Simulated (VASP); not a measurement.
# CuB16P16 (a cell with a defect) in VASP: further runs

CuB16P16 (a cell with a defect) is run at these levels: PBE, LDA; tasks: single point.

Everything below comes from runs of VASP 6.6.1. Logs are shortened: lines on timing, memory, paths and dates and some standing lists are left out, and cuts for length are marked.

## 1. The cell of the first run

The cell holds a defect, 33 atoms: a = 7.878 Å, b = 7.878 Å, c = 7.878 Å, α = 109.47°, β = 109.47°, γ = 109.47°.

## 2. Single point, PBE

INCAR reads:

```
SYSTEM = CuB16P16
ALGO = Normal
EDIFF = 1E-6
ENCUT = 520
GGA = PE
GGA_COMPAT = .False.
ISIF = 2
ISMEAR = -1
LASPH = .True.
LCHARG = .False.
LREAL = Auto
LWAVE = .False.
NBANDS = 92
NELECT = 138.0
NELM = 120
PREC = Accurate
SIGMA = 0.01
```

KPOINTS reads:

```
Automatic mesh
0
Gamma
  1 1 1
  0.25 0.25 0.25
```

POSCAR reads:

```
CuB16P16
1.0
   -4.5480984000      4.5480984000     -4.5480984000
    4.5480984000      4.5480984000      4.5480984000
    4.5480984000     -4.5480984000     -4.5480984000
B P Cu
16 16 1
Direct
    0.0001498428     -0.0030189540     -0.0078263478
   -0.0078321744      0.2392647222      0.7346136135
   -0.0006035489      0.4965724796      0.4917922400
    0.0075821798      0.7468807183      0.2422118879
    0.2496008002     -0.0028034794      0.7420979502
    0.2494062134      0.2465087387      0.4917690435
    0.2466651777      0.4936680789      0.2480048585
    0.2456518971      0.7472241586     -0.0108328791
    0.4997626041      0.0010664897      0.5016558129
    0.4997606252      0.2558896923      0.2420422566
    0.4998816648      0.4927055888     -0.0108547564
    0.4997535893      0.7468042028      0.7681717045
    0.7538518736      0.0012739390      0.2432371516
    0.7499726699      0.2473679989     -0.0077250967
    0.7501442801      0.4968573239      0.7421317006
    0.7529529264      0.7467343934      0.5011488977
    0.0004007169     -0.0035477465      0.7429003735
    0.0004302897      0.2475679726      0.4916675725
   -0.0008189137      0.4957989695      0.2422715832
   -0.0008848753      0.7469256822     -0.0090312470
    0.2501372881     -0.0019753311      0.4933510234
    0.2484736258      0.2463108538      0.2421318545
    0.2381138016      0.4848823192     -0.0233142493
    0.2455757114      0.7468897331      0.7438305425
    0.4996835601      0.0109191789      0.2376055672
    0.4997933862      0.2464247475     -0.0092809118
    0.4997811833      0.4926021390      0.7439157429
    0.4996064949      0.7451160248      0.5307151006
    0.7539467484      0.0010607730     -0.0020121596
    0.7494526724      0.2476810968      0.7430240515
    0.7510758782      0.4975660817      0.4934269892
    0.7616280905      0.7463510464      0.2381312814
    0.5004101275      0.7517405516      0.2753864120
```

Potentials or basis: VASP PAW PBE potentials, release 64 (B, P, Cu).

Launch:

```console
cat potpaw_PBE.64/B/POTCAR potpaw_PBE.64/P/POTCAR potpaw_PBE.64/Cu/POTCAR > POTCAR
mpirun -np 1 vasp_std > vasp.out
```

OUTCAR:

```text
SYSTEM = CuB16P16
   EDIFF = 1E-6
   ENCUT = 520
   GGA = PE
   ISIF = 2
   ISMEAR = -1
   LASPH = .True.
   LREAL = Auto
   NELECT = 138.0
   NELM = 120
   PREC = Accurate

 ion  position               nearest neighbor table
   1  0.000  0.997  0.992-  17 1.96  22 1.96  20 1.96  29 1.97
   2  0.992  0.239  0.735-  23 1.93  17 1.96  30 1.96  18 1.96
   3  0.999  0.497  0.492-  19 1.96  31 1.96  18 1.96  24 1.97
   4  0.008  0.747  0.242-  32 1.93  21 1.96  19 1.96  20 1.96
   5  0.250  0.997  0.742-  21 1.96  17 1.96  26 1.96  24 1.97
   6  0.249  0.247  0.492-  21 1.96  22 1.96  18 1.96  27 1.97
   7  0.247  0.494  0.248-  22 1.94  19 1.94  28 2.08  23 2.09  33 2.21
   8  0.246  0.747  0.989-  24 1.93  20 1.95  25 2.01  23 2.02  33 2.45
   9  0.500  0.001  0.502-  21 1.94  30 1.94  28 2.10  25 2.11  33 2.17
  10  0.500  0.256  0.242-  25 1.92  22 1.96  31 1.96  26 1.96
  11  0.500  0.493  0.989-  27 1.93  26 1.94  32 2.01  23 2.01
  12  0.500  0.747  0.768-  28 1.87  29 1.95  24 1.95  27 1.95
  13  0.754  0.001  0.243-  29 1.93  18 1.95  25 2.02  32 2.02  33 2.44
  14  0.750  0.247  0.992-  30 1.96  19 1.96  26 1.96  29 1.97
  15  0.750  0.497  0.742-  30 1.96  31 1.96  20 1.96  27 1.97
  16  0.753  0.747  0.501-  31 1.94  17 1.94  28 2.08  32 2.09  33 2.21
  17  0.000  0.996  0.743-  16 1.94   2 1.96   1 1.96   5 1.96
  18  0.000  0.248  0.492-  13 1.95   2 1.96   6 1.96   3 1.96
  19  0.999  0.496  0.242-   7 1.94   4 1.96   3 1.96  14 1.96
  20  0.999  0.747  0.991-   8 1.95   4 1.96  15 1.96   1 1.96
  21  0.250  0.998  0.493-   9 1.94   4 1.96   5 1.96   6 1.96
  22  0.248  0.246  0.242-   7 1.94  10 1.96   1 1.96   6 1.96
  23  0.238  0.485  0.977-   2 1.93  11 2.01   8 2.02   7 2.09  33 2.19
  24  0.246  0.747  0.744-   8 1.93  12 1.95   3 1.97   5 1.97
  25  0.500  0.011  0.238-  10 1.92   8 2.01  13 2.02   9 2.11  33 2.16
  26  0.500  0.246  0.991-  11 1.94  10 1.96  14 1.96   5 1.96
  27  0.500  0.493  0.744-  11 1.93  12 1.95   6 1.97  15 1.97
  28  0.500  0.745  0.531-  12 1.87  33 2.03   7 2.08  16 2.08   9 2.10
  29  0.754  0.001  0.998-  13 1.93  12 1.95   1 1.97  14 1.97
  30  0.749  0.248  0.743-   9 1.94   2 1.96  14 1.96  15 1.96
  31  0.751  0.498  0.493-  16 1.94  10 1.96   3 1.96  15 1.96
  32  0.762  0.746  0.238-   4 1.93  11 2.01  13 2.02  16 2.09  33 2.19
  33  0.500  0.752  0.275-  28 2.03  25 2.16   9 2.17  32 2.19  23 2.19  16 2.21   7 2.21  13 2.44
                             8 2.45

  LATTYP: Found a body centered cubic cell.
 ALAT       =     9.0961968000

  Lattice vectors:

 A1 = (  -4.5480984000,   4.5480984000,  -4.5480984000)
 A2 = (   4.5480984000,   4.5480984000,   4.5480984000)
 A3 = (   4.5480984000,  -4.5480984000,  -4.5480984000)

Analysis of symmetry for initial positions (statically):
=====================================================================
 Subroutine PRICEL returns:
 Original cell was already a primitive cell.

 Routine SETGRP: Setting up the symmetry group for a
 body centered cubic supercell.

 Subroutine GETGRP returns: Found  1 space group operations
[... 169 lines left out ...]
   EFERMI =   0.00;   METHOD = LEGACY
   ISMEAR =    -1;   SIGMA  =   0.01  broadening in eV -4-tet -1-fermi 0-gaus
   EFERMI_NEDOS =   21; number of points for ismear=-14 and -15
   IALGO  =     38    algorithm
   IMIX   =      4    mixing-type and parameters
     AMIX     =   0.40;   BMIX     =  1.00
     AMIX_MAG =   1.60;   BMIX_MAG =  1.00
  volume/ion in A,a.u.               =      11.40        76.95
  Fermi-wavevector in a.u.,A,eV,Ry     =   1.171794  2.214370 18.682182  1.373102
  Thomas-Fermi vector in A             =   2.308233
   LORBIT       =      0    0 simple, 1 ext, 2 COOP (PROOUT), +10 PAW based schemes
   GGA     = PE    functional components
   LHFCALC =     F    Hartree Fock is set to
   AEXX    =    0.0000 exact exchange contribution
   IVDW    =     0    specifies the selected vdW correction
   LEPSILON=     F    determine dielectric tensor
   LRPA    =     F    only Hartree local field effects (RPA)
 non-spin polarized calculation
  energy-cutoff  :      520.00
  volume of cell :      376.31
 maximum number of plane-waves:     10168
 NGX is ok and might be reduce to    60
   NGX = 29   NGY = 29   NGZ = 29

 number of electron     137.9999992 magnetization

 Free energy of the ion-electron system (eV)
  ---------------------------------------------------
  ext. energy  EPLUGINS =         0.00000000
  ---------------------------------------------------
  free energy    TOTEN  =      -212.07006735 eV

  energy without entropy =     -212.07006735  energy(sigma->0) =     -212.07006735

 E-fermi :   7.2092     XC(G=0): -11.0249

 val. band max:        6.9158892631   @ k =   0.2500   0.2500   0.2500
 cond. band min:       9.6667880237   @ k =   0.2500   0.2500   0.2500
 fundamental gap:      2.7508987606
 Fermi energy:         7.2091643561

 k-point     1 :       0.2500    0.2500    0.2500
  band No.  band energies     occupation
      1      -6.9245      2.00000
      2      -6.7136      2.00000
      3      -6.6425      2.00000
      4      -6.6353      2.00000
      5      -4.4776      2.00000
      6      -4.3382      2.00000
[... 73 lines left out ...]
     80      10.2671      0.00000
     81      10.2872      0.00000
 [bands above 81 left out]

------------------------ aborting loop because EDIFF is reached ----------------------------------------

  FORCE on cell =-STRESS in cart. coord.  units (eV):
  Direction    XX          YY          ZZ          XY          YZ          ZX
  --------------------------------------------------------------------------------------
  -------------------------------------------------------------------------------------
  Total        1.5618998      1.4475820      1.4671015     -1.8234418      2.3354589     -1.7576032
  in kB        6.6498859      6.1631708      6.2462763     -7.7634173      9.9433621     -7.4831053
  external PRESSURE =       6.3531110 kB  Pullay stress =       0.0000000 kB

 VOLUME and BASIS-vectors are now :
 -----------------------------------------------------------------------------
  energy-cutoff  :      520.00
  volume of cell :      376.31
      direct lattice vectors                 reciprocal lattice vectors
    -4.548098400  4.548098400 -4.548098400     0.000000000  0.109936056 -0.109936056
     4.548098400  4.548098400  4.548098400     0.109936056  0.109936056  0.000000000
     4.548098400 -4.548098400 -4.548098400     0.109936056  0.000000000 -0.109936056

 POSITION                                       TOTAL-FORCE (eV/Angst)
 -----------------------------------------------------------------------------------
      9.04619      0.02255      0.02118         0.041809     -0.030437     -0.027814
     -0.08318      2.25958     -6.76537         0.004463     -0.074780      0.008469
     -0.05017      4.56709     -4.52361         0.041873     -0.026845     -0.029776
      4.46401      2.32977      2.26080         0.005132      0.006347     -0.073509
      6.77527      2.29542      0.02500         0.030699     -0.039040     -0.029826
      2.22344      0.01886     -2.24979         0.032684     -0.028849     -0.042398
[... 25 lines left out ...]
      1.01356      5.77539     -1.15253         0.038932     -0.034448     -0.230243
      2.39556      4.44242     -0.10941        -0.742145      0.628552      0.638824
 -----------------------------------------------------------------------------------
    total drift:                               -0.009644     -0.005400     -0.005481

  FREE ENERGIE OF THE ION-ELECTRON SYSTEM (eV)
  ---------------------------------------------------
  free  energy   TOTEN  =      -212.0700673533 eV

  energy  without entropy=     -212.0700673532  energy(sigma->0) =     -212.07006735
```

OSZICAR:

```text
N       E                     dE             d eps       ncg     rms          rms(c)
DAV:   1     0.830325975860E+03    0.83033E+03   -0.57660E+04   184   0.142E+03
DAV:   2    -0.947342028066E+02   -0.92506E+03   -0.85594E+03   196   0.315E+02
DAV:   3    -0.221262072992E+03   -0.12653E+03   -0.12173E+03   248   0.108E+02
DAV:   4    -0.226358499163E+03   -0.50964E+01   -0.50337E+01   264   0.229E+01
DAV:   5    -0.226568342921E+03   -0.20984E+00   -0.20905E+00   240   0.384E+00    0.344E+01
DAV:   6    -0.221018177161E+03    0.55502E+01   -0.12613E+02   280   0.152E+02    0.239E+01
DAV:   7    -0.211083355288E+03    0.99348E+01   -0.60860E+01   272   0.111E+02    0.161E+01
DAV:   8    -0.213500726124E+03   -0.24174E+01   -0.32995E+01   296   0.632E+01    0.116E+01
DAV:   9    -0.212102604950E+03    0.13981E+01   -0.98070E+00   280   0.506E+01    0.319E+00
DAV:  10    -0.212108688500E+03   -0.60836E-02   -0.20955E+00   288   0.256E+01    0.280E+00
DAV:  11    -0.212093732519E+03    0.14956E-01   -0.36689E-01   296   0.502E+00    0.137E+00
DAV:  12    -0.212071367232E+03    0.22365E-01   -0.43672E-02   272   0.427E+00    0.598E-01
DAV:  13    -0.212069968574E+03    0.13987E-02   -0.21825E-02   288   0.172E+00    0.178E-01
DAV:  14    -0.212070156990E+03   -0.18842E-03   -0.18826E-03   280   0.220E-01    0.973E-02
DAV:  15    -0.212070068961E+03    0.88029E-04   -0.20727E-04   288   0.304E-01    0.400E-02
DAV:  16    -0.212070069597E+03   -0.63617E-06   -0.18109E-04   288   0.207E-01    0.170E-02
DAV:  17    -0.212070066945E+03    0.26520E-05   -0.53457E-05   280   0.101E-01    0.834E-03
DAV:  18    -0.212070067353E+03   -0.40817E-06   -0.27491E-06   208   0.177E-02
   1 F= -.21207007E+03 E0= -.21207007E+03  d E =-.212707E-12
```

stdout:

```text
POSCAR found type information on POSCAR B P Cu
 POSCAR found :  3 types and      33 ions
 scaLAPACK will be used
 LDA part: xc-table for (Slater+PW92), standard interpolation
 POSCAR, INCAR and KPOINTS ok, starting setup
 FFT: planning ... GRIDC
 FFT: planning ... GRID_SOFT
 FFT: planning ... GRID
 WAVECAR not read
 entering main loop
 the old and the new charge density differ
 old charge density:   139.00000 new  138.00000
    0.344E+01
```

Run time: 2.6 min. Hardware: 1 thread of Intel Xeon (Emerald Rapids), shared host; peak memory 0.48 GiB.

Results:

* Free energy: -212.0701 eV
* Largest force: 1.164 eV/Å

Forces on the atoms (eV/Å):
```
B    0.042 -0.030 -0.028
B    0.004 -0.075  0.008
B    0.042 -0.027 -0.030
B    0.005  0.006 -0.074
B    0.031 -0.039 -0.030
B    0.033 -0.029 -0.042
B   -0.004 -0.032  0.009
B    0.056 -0.045  0.045
B    0.012 -0.001 -0.002
B    0.078  0.001 -0.001
B   -0.045 -0.052 -0.041
B   -0.113  0.116  0.115
B    0.054  0.047 -0.049
B    0.031 -0.031 -0.039
B    0.034 -0.043 -0.028
B   -0.005  0.010 -0.034
P    0.026 -0.055 -0.040
P    0.042 -0.017 -0.039
P    0.028 -0.041 -0.055
P    0.043 -0.039 -0.019
P    0.044 -0.024 -0.053
P    0.051 -0.044 -0.028
P    0.026 -0.225 -0.042
P   -0.008  0.006 -0.016
P    0.245 -0.049 -0.048
P    0.016 -0.045 -0.044
P    0.026  0.011  0.012
P   -0.178  0.245  0.244
P   -0.005 -0.017  0.006
P    0.040 -0.052 -0.025
P    0.053 -0.026 -0.042
P    0.039 -0.034 -0.230
Cu  -0.742  0.629  0.639
```

Caveat: the k points lie up to 0.98 Å⁻¹ apart, too coarse for converged energies, forces and pressures; the cell carries a net charge on a neutralising background, which shifts energy and pressure; the cell is charged against a uniform background, so pressure and absolute levels hang on convention.

(Continued in part 2 of 2.)
